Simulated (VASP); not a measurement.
# Fe (P6_3/mmc) in VASP: further runs, part 3 of 3

VASP 6.6.1.

**6. Single point, BLYP (11.53 Å³/atom)**

This run uses another cell than the first one, of 11.53 Å³/atom.

The input, INCAR:

```
  AGGAC = 1.0
  AGGAX = 1.0
  ALDAC = 0.0
  ALDAX = 1.0
  ALGO = Normal
  EDIFF = 1E-6
  ENCUT = 520
  GGA = B5
  ISIF = 2
  ISMEAR = -1
  LASPH = T
  LCHARG = F
  LREAL = F
  LWAVE = F
  NBANDS = 24
  NELM = 80
  PREC = Accurate
  SIGMA = 0.1
```

The input, KPOINTS:

```
k-points
0
Gamma
  16 16 5
```

The input, POSCAR:

```
Fe
1.0
    2.5491214781      0.0000000000      0.0000000000
   -1.2745607391      2.2076039574      0.0000000000
    0.0000000000      0.0000000000      8.1953796102
Fe
4
Direct
    0.0000000000      0.0000000000      0.0000000000
    0.0000000000      0.0000000000      0.5000000000
    0.3333333333      0.6666666667      0.2500000000
    0.6666666667      0.3333333333      0.7500000000
```

Potentials or basis: VASP PAW PBE potentials, release 64 (Fe).

Command:

```
$ cat potpaw_PBE.64/Fe/POTCAR > POTCAR
$ mpirun -np 1 vasp_std > vasp.out
```

OUTCAR:

```text
EDIFF = 1E-6
   ENCUT = 520
   GGA = B5
   ISIF = 2
   ISMEAR = -1
   LASPH = T
   LREAL = F
   NELM = 80
   PREC = Accurate

 ion  position               nearest neighbor table
   1  0.000  0.000  0.000-   3 2.52   4 2.52   4 2.52   3 2.52   4 2.52   3 2.52
   2  0.000  0.000  0.500-   3 2.52   4 2.52   4 2.52   3 2.52   4 2.52   3 2.52
   3  0.333  0.667  0.250-   1 2.52   2 2.52   1 2.52   2 2.52   1 2.52   2 2.52
   4  0.667  0.333  0.750-   1 2.52   2 2.52   1 2.52   2 2.52   1 2.52   2 2.52

  LATTYP: Found a hexagonal cell.
 ALAT       =     2.5491214781
 C/A-ratio  =     3.2149819774

  Lattice vectors:

 A1 = (   2.5491214781,   0.0000000000,   0.0000000000)
 A2 = (  -1.2745607391,   2.2076039574,   0.0000000000)
 A3 = (   0.0000000000,   0.0000000000,   8.1953796102)

Analysis of symmetry for initial positions (statically):
=====================================================================
 Subroutine PRICEL returns:
 Original cell was already a primitive cell.

 Routine SETGRP: Setting up the symmetry group for a
 hexagonal supercell.

 Subroutine GETGRP returns: Found 24 space group operations
 (whereof 12 operations were pure point group operations)
 out of a pool of 24 trial point group operations.

The static configuration has the point symmetry D_3d.
 The point group associated with its full space group is D_6h.

Analysis of symmetry for dynamics (positions and initial velocities):
=====================================================================
 Subroutine PRICEL returns:
 Original cell was already a primitive cell.

 Routine SETGRP: Setting up the symmetry group for a
 hexagonal supercell.

 Subroutine GETGRP returns: Found 24 space group operations
 (whereof 12 operations were pure point group operations)
 out of a pool of 24 trial point group operations.

The dynamic configuration has the point symmetry D_3d.
 The point group associated with its full space group is D_6h.

 Subroutine INISYM returns: Found 24 space group operations
 (whereof 12 operations are pure point group operations),
 and found     1 'primitive' translations

----------------------------------------------------------------------------------------

                                     Primitive cell

  volume of cell :      46.1191

  direct lattice vectors                    reciprocal lattice vectors
     2.549121478  0.000000000  0.000000000     0.392292015  0.226489900  0.000000000
    -1.274560739  2.207603957  0.000000000     0.000000000  0.452979800  0.000000000
     0.000000000  0.000000000  8.195379610     0.000000000  0.000000000  0.122019973

  length of vectors
     2.549121478  2.549121478  8.195379610     0.452979800  0.452979800  0.122019973

  position of ions in fractional coordinates (direct lattice)
     0.000000000  0.000000000  0.000000000
     0.000000000  0.000000000  0.500000000
     0.333333333  0.666666667  0.250000000
     0.666666667  0.333333333  0.750000000

  ion indices of the primitive-cell ions
   primitive index   ion index
                 1           1
[... 20 lines left out ...]
     0.028311238  0.028311238  0.024403995

  Shift w.r.t. Gamma in fractional coordinates (k-lattice)
     0.000000000  0.000000000  0.000000000

 Subroutine IBZKPT returns following result:
 ===========================================

 Found     90 irreducible k-points:

 Following reciprocal coordinates:
            Coordinates               Weight
  0.000000  0.000000  0.000000      1.000000
  0.062500  0.000000  0.000000      6.000000
  0.125000  0.000000  0.000000      6.000000
  0.187500 -0.000000  0.000000      6.000000
  0.250000  0.000000  0.000000      6.000000
  0.312500  0.000000  0.000000      6.000000
[... 16 lines left out ...]
  0.187500  0.187500  0.000000      6.000000
  0.250000  0.187500  0.000000     12.000000
 [... further k-points ...]
   k-points           NKPTS =     90   k-points in BZ     NKDIM =     90   number of bands    NBANDS=     24
   number of dos      NEDOS =    301   number of ions     NIONS =      4
   total plane-waves  NPLWV =  25600
   dimension x,y,z NGX =    20 NGY =   20 NGZ =   64
   dimension x,y,z NGXF=    40 NGYF=   40 NGZF=  128
   ions per type =               4
   NGX,Y,Z   is equivalent  to a cutoff of  13.04, 13.04, 12.98 a.u.
   NGXF,Y,Z  is equivalent  to a cutoff of  26.09, 26.09, 25.97 a.u.
 SYSTEM =  unknown system
   PREC   = accura    normal or accurate (medium, high low for compatibility)
   ISTART =      0    job   : 0-new  1-cont  2-samecut
   ICHARG =      2    charge: 1-file 2-atom 10-const
   ISPIN  =      1    spin polarized calculation?
   LNONCOLLINEAR =      F non collinear calculations
   LSORBIT =      F    spin-orbit coupling
   LASPH  =      T    aspherical Exc in radial PAW
   ENCUT  =  520.0 eV  38.22 Ry    6.18 a.u.   4.74  4.74 15.24*2*pi/ulx,y,z
   NELM   =     80;   NELMIN=  2; NELMDL= -5     # of ELM steps
   EDIFF  = 0.1E-05   stopping-criterion for ELM
   LREAL  =      F    real-space projection
   EDIFFG = 0.1E-04   stopping-criterion for IOM
   NSW    =      0    number of steps for IOM
   IBRION =     -1    ionic relax: 0-MD 1-quasi-New 2-CG
   NFREE  =      0    steps in history (QN), initial steepest desc. (CG)
   ISIF   =      2    stress and relaxation
   ISYM   =      2    0-nonsym 1-usesym 2-fastsym
   POTIM  = 0.5000    time-step for ionic-motion
   TEBEG  =    0.0;   TEEND  =   0.0 temperature during run
   PSTRESS=    0.0 pullay stress
   NELECT =      32.0000    total number of electrons
   NUPDOWN=      -1.0000    fix difference up-down
   EMIN   =  10.00;   EMAX   =-10.00  energy-range for DOS
   EFERMI =   0.00;   METHOD = LEGACY
   ISMEAR =    -1;   SIGMA  =   0.10  broadening in eV -4-tet -1-fermi 0-gaus
   EFERMI_NEDOS =   21; number of points for ismear=-14 and -15
   IALGO  =     38    algorithm
   IMIX   =      4    mixing-type and parameters
     AMIX     =   0.40;   BMIX     =  1.00
     AMIX_MAG =   1.60;   BMIX_MAG =  1.00
  volume/ion in A,a.u.               =      11.53        77.81
  Fermi-wavevector in a.u.,A,eV,Ry     =   1.449321  2.738819 28.579462  2.100531
  Thomas-Fermi vector in A             =   2.567061
   LORBIT       =      0    0 simple, 1 ext, 2 COOP (PROOUT), +10 PAW based schemes
   GGA     = B5    functional components
   LHFCALC =     F    Hartree Fock is set to
   AEXX    =    0.0000 exact exchange contribution
   IVDW    =     0    specifies the selected vdW correction
   LEPSILON=     F    determine dielectric tensor
   LRPA    =     F    only Hartree local field effects (RPA)
 non-spin polarized calculation
  energy-cutoff  :      520.00
  volume of cell :       46.12
 maximum number of plane-waves:      1255
 NGX is ok and might be reduce to    20
   NGX =  9   NGY =  9   NGZ = 31

 number of electron      31.9999993 magnetization

 Free energy of the ion-electron system (eV)
  ---------------------------------------------------
  ext. energy  EPLUGINS =         0.00000000
  ---------------------------------------------------
  free energy    TOTEN  =       -27.94963472 eV

  energy without entropy =      -27.68075060  energy(sigma->0) =      -27.81519266

 E-fermi :   6.0567     XC(G=0): -12.4613

 val. band max:        6.0549632719   @ k =   0.2500   0.2500   0.0000
 cond. band min:       6.0573705623   @ k =   0.0625   0.0000   0.0000
 fundamental gap:      0.0024072904
 Fermi energy:         6.0566955474

 k-point     1 :       0.0000    0.0000    0.0000
  band No.  band energies     occupation
      1      -1.9592      2.00000
      2       0.2425      2.00000
      3       0.2477      2.00000
      4       1.8739      2.00000
      5       4.2878      2.00000
      6       4.2936      2.00000
[... 637 lines left out ...]
     23       8.5127      0.00000
     24      14.3586      0.00000

 [... further k-points ...]

------------------------ aborting loop because EDIFF is reached ----------------------------------------

  FORCE on cell =-STRESS in cart. coord.  units (eV):
  Direction    XX          YY          ZZ          XY          YZ          ZX
  --------------------------------------------------------------------------------------
  -------------------------------------------------------------------------------------
  Total       -4.5544597     -4.5544597     -4.6852363      0.0000000      0.0000000     -0.0000000
  in kB     -158.2219276   -158.2219276   -162.7651096      0.0000000      0.0000000     -0.0000000
  external PRESSURE =    -159.7363216 kB  Pullay stress =       0.0000000 kB

 VOLUME and BASIS-vectors are now :
 -----------------------------------------------------------------------------
  energy-cutoff  :      520.00
  volume of cell :       46.12
      direct lattice vectors                 reciprocal lattice vectors
     2.549121478  0.000000000  0.000000000     0.392292015  0.226489900  0.000000000
    -1.274560739  2.207603957  0.000000000     0.000000000  0.452979800  0.000000000
     0.000000000  0.000000000  8.195379610     0.000000000  0.000000000  0.122019973

 POSITION                                       TOTAL-FORCE (eV/Angst)
 -----------------------------------------------------------------------------------
      0.00000      0.00000      0.00000        -0.000000      0.000000      0.000000
      0.00000      0.00000      4.09769        -0.000000      0.000000      0.000000
     -0.00000      1.47174      2.04884         0.000000      0.000000     -0.000000
      1.27456      0.73587      6.14653        -0.000000      0.000000      0.000000
 -----------------------------------------------------------------------------------
    total drift:                                0.000000     -0.000000      0.000000

  FREE ENERGIE OF THE ION-ELECTRON SYSTEM (eV)
  ---------------------------------------------------
  free  energy   TOTEN  =       -27.9496347212 eV

  energy  without entropy=      -27.6807506004  energy(sigma->0) =      -27.81519266
```

OSZICAR:

```text
N       E                     dE             d eps       ncg     rms          rms(c)
DAV:   1     0.226396742672E+03    0.22640E+03   -0.13793E+04  4352   0.172E+03
DAV:   2    -0.204077766241E+02   -0.24680E+03   -0.23162E+03  4368   0.340E+02
DAV:   3    -0.332532981470E+02   -0.12846E+02   -0.11203E+02  4944   0.108E+02
DAV:   4    -0.336024994383E+02   -0.34920E+00   -0.33801E+00  4416   0.188E+01
DAV:   5    -0.336061294879E+02   -0.36300E-02   -0.36278E-02  4800   0.152E+00    0.206E+01
DAV:   6    -0.287077299035E+02    0.48984E+01   -0.46866E+01  4344   0.957E+01    0.619E+00
DAV:   7    -0.280498510604E+02    0.65788E+00   -0.45853E+00  4504   0.315E+01    0.370E+00
DAV:   8    -0.285505294121E+02   -0.50068E+00   -0.22203E+00  5592   0.266E+01    0.117E+01
DAV:   9    -0.279668886074E+02    0.58364E+00   -0.93603E-01  5728   0.191E+01    0.747E-01
DAV:  10    -0.279539873168E+02    0.12901E-01   -0.32705E-02  4552   0.174E+00    0.339E-01
DAV:  11    -0.279496746894E+02    0.43126E-02   -0.19285E-03  5664   0.536E-01    0.652E-02
DAV:  12    -0.279496421929E+02    0.32496E-04   -0.24008E-04  4376   0.235E-01    0.372E-02
DAV:  13    -0.279496365870E+02    0.56059E-05   -0.27655E-05  4544   0.921E-02    0.875E-03
DAV:  14    -0.279496346561E+02    0.19310E-05   -0.10420E-06  2264   0.130E-02    0.641E-03
DAV:  15    -0.279496347212E+02   -0.65167E-07   -0.60832E-07  2232   0.140E-02
   1 F= -.27949635E+02 E0= -.27815193E+02  d E =-.268884E+00
```

stdout:

```text
POSCAR found type information on POSCAR Fe
 POSCAR found :  1 types and       4 ions
 scaLAPACK will be used
 -----------------------------------------------------------------------------
|                                                                             |
|                                                                             |
|     You enforced a specific xc type in the INCAR file but a different       |
|     I HOPE YOU KNOW WHAT YOU ARE DOING!                                     |
|                                                                             |
 -----------------------------------------------------------------------------

 LDA part: xc-table for (Slater(with rela. corr.)+VWN5), standard interpolation
 POSCAR, INCAR and KPOINTS ok, starting setup
 FFT: planning ... GRIDC
 FFT: planning ... GRID_SOFT
 FFT: planning ... GRID
 WAVECAR not read
 entering main loop
```

It took 2.5 min on 1 thread of Intel Xeon 8259CL, shared host; peak memory 0.21 GiB.

What came out:

- Free energy: -27.9496 eV
- Pressure: -16.0 GPa
- Band gap on the k mesh: zero (bands 16 and 17 overlap by 1.50 eV)

Stress tensor (GPa, compression positive):
```
-15.82   0.00   0.00
  0.00 -15.82   0.00
  0.00   0.00 -16.28
```

Caveat: the cell stands under tension; the PAW data sets were made with another functional, which shifts forces and pressure a little; the run has no spin polarisation. Spin polarisation is off, so any magnetic state and its effect on volume and gap are missing.

**7. Summary**

```csv
cell,gap on the mesh (eV),pressure (GPa)
"a = 2.416, b = 2.416, c = 7.769 Å, angles 90.0, 90.0, 120.0°, 4 atoms",none,25.6
"a = 2.451, b = 2.451, c = 7.880 Å, angles 90.0, 90.0, 120.0°, 4 atoms",none,11.4
"a = 2.485, b = 2.485, c = 7.988 Å, angles 90.0, 90.0, 120.0°, 4 atoms",none,0.1
"a = 2.517, b = 2.517, c = 8.093 Å, angles 90.0, 90.0, 120.0°, 4 atoms",none,-8.9
"a = 2.549, b = 2.549, c = 8.195 Å, angles 90.0, 90.0, 120.0°, 4 atoms",none,-16.0
```

Alike in all rows: task single point; level BLYP; potentials or basis VASP PAW PBE potentials, release 64 (Fe); no spin polarisation; k mesh 16 × 16 × 5; cutoff (eV) 520; smearing fermi-dirac 0.1 eV.

Caveats: the PAW data sets were made with another functional, which shifts forces and pressure a little; the run has no spin polarisation; the cell stands under pressure (at least some runs); the cell stands under tension (at least some runs).

Total energies depend on the potentials used, so only differences within one code and one set of settings carry meaning.
